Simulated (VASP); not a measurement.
Ta2SiO3, 6 atoms in the cell. Symmetry: P3m1, No. 156, trigonal system. Conventional cell: a = 3.862 Å, b = 3.862 Å, c = 6.114 Å, α = 90.00°, β = 90.00°, γ = 120.00°. Within 3.4 Å of Ta (site symmetry 3m) lie 3 Si at 2.48 Å and 9 O at 2.58 to 3.00 Å and 2 Ta at 2.81 to 3.31 Å. Ta (site symmetry 3m) has 9 O at 2.58 to 3.00 Å and 2 Ta at 2.81 to 3.31 Å and 3 Si at 2.81 Å within 3.4 Å. Si (site symmetry 3m) has 4 O at 2.26 to 2.40 Å and 6 Ta at 2.48 to 2.81 Å within 3.0 Å. O (site symmetry 3m) has 3 Si at 2.26 Å and 6 Ta at 2.60 to 2.67 Å and 1 O at 2.64 Å within 3.0 Å. Within 3.1 Å of O (site symmetry 3m) lie 4 O at 2.34 to 2.64 Å and 6 Ta at 2.58 to 3.00 Å. O (site symmetry 3m) has 3 O at 2.34 Å and 1 Si at 2.40 Å and 6 Ta at 2.58 to 3.00 Å within 3.1 Å. The cell was generated, and may not be a known phase.

* Program: VASP 6.6.1
* Task: relaxation of cell and atoms
* Functional: PBE
* Potentials or basis: VASP PAW PBE potentials, release 64 (Ta_pv, Si, O)
* Cutoff: 600 eV
* k mesh: 4 × 4 × 2
* Occupations: gaussian, width 0.15 eV
* Spin: no spin polarisation
* Dipole correction: no
* Further INCAR settings: ALGO = Normal; EDIFF = 1e-07; IBRION = 2; EDIFFG = -0.08; NSW = 36; ISIF = 3

Potentials or basis: VASP PAW PBE potentials, release 64 (Ta_pv, Si, O).

Run with:

```console
$ cat potpaw_PBE.64/Ta_pv/POTCAR potpaw_PBE.64/Si/POTCAR potpaw_PBE.64/O/POTCAR > POTCAR
$ mpirun -np 1 vasp_std > vasp.out
```

Hardware: 1 thread of Intel Xeon 8481C (shared host).

**Question.** How long does it take, and how much memory?

**Answer.** Wall time 8.7 min on 1 thread of Intel Xeon 8481C, on a shared host, peak memory 0.24 GiB. Counts: scf iterations 299, k points 8, ion steps 26.
